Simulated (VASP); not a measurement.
# CuI (F-43m) in VASP: single point with r2SCAN+rVV10

Aim: the single point of CuI with r2SCAN+rVV10.

Program: VASP 6.6.1. These are calculated values, not measurements. Logs are shortened: lines on timing, memory, paths and dates and some standing lists are left out, and cuts for length are marked.

### 1 The cell of the first run

The structure is cubic, space group F-43m (No. 216). Conventional cell: a = 5.978 Å, b = 5.978 Å, c = 5.978 Å, α = 90.00°, β = 90.00°, γ = 90.00°. Within 3.4 Å of Cu (site symmetry -43m) lie 4 I at 2.59 Å. Within 3.4 Å of I (site symmetry -43m) lie 4 Cu at 2.59 Å.

### 2 Single point, r2SCAN+rVV10

Input file POSCAR:

```
CuI
1.0
    0.0000000000      2.9888911280      2.9888911280
    2.9888911280      0.0000000000      2.9888911280
    2.9888911280      2.9888911280      0.0000000000
Cu I
1 1
Direct
    0.0000000000      0.0000000000      0.0000000000
    0.2500000000      0.2500000000      0.2500000000
```

Input file INCAR.step1:

```
SYSTEM = CuI
  ALGO = Normal
  EDIFF = 1E-5
  ENCUT = 660
  GGA = PE
  GGA_COMPAT = .False.
  ISMEAR = 0
  LASPH = .True.
  LCHARG = .False.
  LREAL = .False.
  LWAVE = .True.
  NBANDS = 16
  NELM = 120
  PREC = Accurate
  SIGMA = 0.02
```

Input file INCAR.step2:

```
SYSTEM = CuI
  ALGO = Normal
  BPARAM = 11.95
  CPARAM = 0.0093
  EDIFF = 1E-6
  ENCUT = 660
  GGA_COMPAT = .False.
  ISIF = 2
  ISMEAR = 0
  ISTART = 1
  IVDW_NL = 2
  LASPH = .True.
  LCHARG = .False.
  LMIXTAU = .True.
  LREAL = .False.
  LUSE_VDW = .True.
  LWAVE = .False.
  METAGGA = R2SCAN
  NBANDS = 16
  NELM = 120
  PREC = Accurate
  SIGMA = 0.02
```

Input file KPOINTS:

```
k-points
0
Gamma
  8 8 8
  0 0 0
```

Potentials or basis: VASP PAW PBE potentials, release 64 (Cu, I).

On the command line:

```bash
$ cat potpaw_PBE.64/Cu/POTCAR potpaw_PBE.64/I/POTCAR > POTCAR
$ cp INCAR.step1 INCAR
$ mpirun -np 1 vasp_std > vasp.out
$ cp INCAR.step2 INCAR
$ mpirun -np 1 vasp_std > vasp.out
```

OUTCAR:

```text
SYSTEM = CuI
   BPARAM = 11.95
   EDIFF = 1E-6
   ENCUT = 660
   ISIF = 2
   ISMEAR = 0
   ISTART = 1
   IVDW_NL = 2
   LASPH = .True.
   LREAL = .False.
   METAGGA = R2SCAN
   NELM = 120
   PREC = Accurate

 ion  position               nearest neighbor table
   1  0.000  0.000  0.000-   2 2.59   2 2.59   2 2.59   2 2.59
   2  0.250  0.250  0.250-   1 2.59   1 2.59   1 2.59   1 2.59

  LATTYP: Found a face centered cubic cell.
 ALAT       =     5.9777822560

  Lattice vectors:

 A1 = (   0.0000000000,   2.9888911280,   2.9888911280)
 A2 = (   2.9888911280,   0.0000000000,   2.9888911280)
 A3 = (   2.9888911280,   2.9888911280,   0.0000000000)

Analysis of symmetry for initial positions (statically):
=====================================================================
 Subroutine PRICEL returns:
 Original cell was already a primitive cell.

 Routine SETGRP: Setting up the symmetry group for a
 face centered cubic supercell.

 Subroutine GETGRP returns: Found 24 space group operations
 (whereof 24 operations were pure point group operations)
 out of a pool of 48 trial point group operations.

The static configuration has the point symmetry T_d .

Analysis of symmetry for dynamics (positions and initial velocities):
=====================================================================
 Subroutine PRICEL returns:
 Original cell was already a primitive cell.

 Routine SETGRP: Setting up the symmetry group for a
 face centered cubic supercell.

 Subroutine GETGRP returns: Found 24 space group operations
 (whereof 24 operations were pure point group operations)
 out of a pool of 48 trial point group operations.

The dynamic configuration has the point symmetry T_d .

 Subroutine INISYM returns: Found 24 space group operations
 (whereof 24 operations are pure point group operations),
 and found     1 'primitive' translations

----------------------------------------------------------------------------------------

                                     Primitive cell

  volume of cell :      53.4023

  direct lattice vectors                    reciprocal lattice vectors
     0.000000000  2.988891128  2.988891128    -0.167286120  0.167286120  0.167286120
     2.988891128  0.000000000  2.988891128     0.167286120 -0.167286120  0.167286120
     2.988891128  2.988891128  0.000000000     0.167286120  0.167286120 -0.167286120

[... 81 lines left out ...]
   ENCUT  =  660.0 eV  48.51 Ry    6.96 a.u.   8.85  8.85  8.85*2*pi/ulx,y,z
   NELM   =    120;   NELMIN=  2; NELMDL=  0     # of ELM steps
   EDIFF  = 0.1E-05   stopping-criterion for ELM
   LREAL  =      F    real-space projection
   EDIFFG = 0.1E-04   stopping-criterion for IOM
   NSW    =      0    number of steps for IOM
   IBRION =     -1    ionic relax: 0-MD 1-quasi-New 2-CG
   NFREE  =      0    steps in history (QN), initial steepest desc. (CG)
   ISIF   =      2    stress and relaxation
   ISYM   =      2    0-nonsym 1-usesym 2-fastsym
   POTIM  = 0.5000    time-step for ionic-motion
   TEBEG  =    0.0;   TEEND  =   0.0 temperature during run
   PSTRESS=    0.0 pullay stress
   NELECT =      18.0000    total number of electrons
   NUPDOWN=      -1.0000    fix difference up-down
   EMIN   =  10.00;   EMAX   =-10.00  energy-range for DOS
   EFERMI =   0.00;   METHOD = LEGACY
   ISMEAR =     0;   SIGMA  =   0.02  broadening in eV -4-tet -1-fermi 0-gaus
   EFERMI_NEDOS =   21; number of points for ismear=-14 and -15
   IALGO  =     38    algorithm
   IMIX   =      4    mixing-type and parameters
     AMIX     =   0.40;   BMIX     =  1.00
     AMIX_MAG =   1.60;   BMIX_MAG =  1.00
  volume/ion in A,a.u.               =      26.70       180.19
  Fermi-wavevector in a.u.,A,eV,Ry     =   1.139320  2.153002 17.661031  1.298049
  Thomas-Fermi vector in A             =   2.276023
   LORBIT       =      0    0 simple, 1 ext, 2 COOP (PROOUT), +10 PAW based schemes
   METAGGA = R2SCAN    functional components
   LHFCALC =     F    Hartree Fock is set to
   AEXX    =    0.0000 exact exchange contribution
   IVDW_NL    =     2    kernel type
   BPARAM     =11.9500
   IVDW    =     0    specifies the selected vdW correction
   LEPSILON=     F    determine dielectric tensor
   LRPA    =     F    only Hartree local field effects (RPA)
 non-spin polarized calculation
 Gauss-broadening in eV      SIGMA  =   0.02
  energy-cutoff  :      660.00
  volume of cell :       53.40
 maximum number of plane-waves:      2085
   NGX = 17   NGY = 17   NGZ = 17

 number of electron      17.9999991 magnetization

 Free energy of the ion-electron system (eV)
  ---------------------------------------------------
  ext. energy  EPLUGINS =         0.00000000
  ---------------------------------------------------
  free energy    TOTEN  =       -35.24220336 eV

  energy without entropy =      -35.24220336  energy(sigma->0) =      -35.24220336

 E-fermi :   4.8107     XC(G=0):  -9.7279

 val. band max:        4.7163099095   @ k =   0.0000   0.0000   0.0000
 cond. band min:       6.4049184174   @ k =   0.0000   0.0000   0.0000
 fundamental gap:      1.6886085079
 Fermi energy:         4.8106557361

 k-point     1 :       0.0000    0.0000    0.0000
  band No.  band energies     occupation
      1     -10.0463      2.00000
      2       0.7165      2.00000
      3       0.7165      2.00000
      4       0.7165      2.00000
      5       2.6925      2.00000
      6       2.6925      2.00000
[... 433 lines left out ...]
      3       0.1349      2.00000
      4       0.6895      2.00000
      5       2.6109      2.00000
      6       2.7016      2.00000
[... 8 lines left out ...]
     15      15.9765      0.00000
     16      16.7359      0.00000

 [... further k-points ...]

------------------------ aborting loop because EDIFF is reached ----------------------------------------

  FORCE on cell =-STRESS in cart. coord.  units (eV):
  Direction    XX          YY          ZZ          XY          YZ          ZX
  --------------------------------------------------------------------------------------
  -------------------------------------------------------------------------------------
  Total        0.0556821      0.0556821      0.0556821      0.0000000      0.0000000      0.0000000
  in kB        1.6705754      1.6705754      1.6705754      0.0000000      0.0000000      0.0000000
  external PRESSURE =       1.6705754 kB  Pullay stress =       0.0000000 kB

 VOLUME and BASIS-vectors are now :
 -----------------------------------------------------------------------------
  energy-cutoff  :      660.00
  volume of cell :       53.40
      direct lattice vectors                 reciprocal lattice vectors
     0.000000000  2.988891128  2.988891128    -0.167286120  0.167286120  0.167286120
     2.988891128  0.000000000  2.988891128     0.167286120 -0.167286120  0.167286120
     2.988891128  2.988891128  0.000000000     0.167286120  0.167286120 -0.167286120

 POSITION                                       TOTAL-FORCE (eV/Angst)
 -----------------------------------------------------------------------------------
      0.00000      0.00000      0.00000        -0.000000     -0.000000     -0.000000
      1.49445      1.49445      1.49445         0.000000      0.000000      0.000000
 -----------------------------------------------------------------------------------
    total drift:                                0.000000      0.000000      0.000000

  FREE ENERGIE OF THE ION-ELECTRON SYSTEM (eV)
  ---------------------------------------------------
  free  energy   TOTEN  =       -35.2422033632 eV

  energy  without entropy=      -35.2422033632  energy(sigma->0) =      -35.24220336
```

Run time: 2.8 min. Hardware: 1 thread of Intel Xeon 8481C, shared host; peak memory 0.4 GiB.

Results:

* Free energy: -35.2422 eV
* Pressure: 0.2 GPa
* Band gap on the k mesh: 1.69 eV

Levels at points of the mesh, in eV from the valence-band top:
| k point | band 6 | band 7 | band 8 | band 9 | band 10 | band 11 | band 12 | band 13 |
| --- | --- | --- | --- | --- | --- | --- | --- | --- |
| (0.00, 0.00, 0.00) | -2.02 | 0.00 | 0.00 | 0.00 | 1.69 | 5.17 | 5.17 | 5.17 |
| (0.50, 0.00, 0.00) | -1.99 | -1.96 | -0.79 | -0.79 | 2.55 | 5.68 | 5.68 | 7.69 |
| (0.50, 0.50, 0.00) | -1.94 | -1.93 | -1.66 | -1.66 | 2.79 | 3.12 | 10.06 | 10.61 |

Caveat: the PAW data sets were made with another functional, which shifts forces and pressure a little; spin-orbit coupling is left out, which moves the levels of the heavy elements.
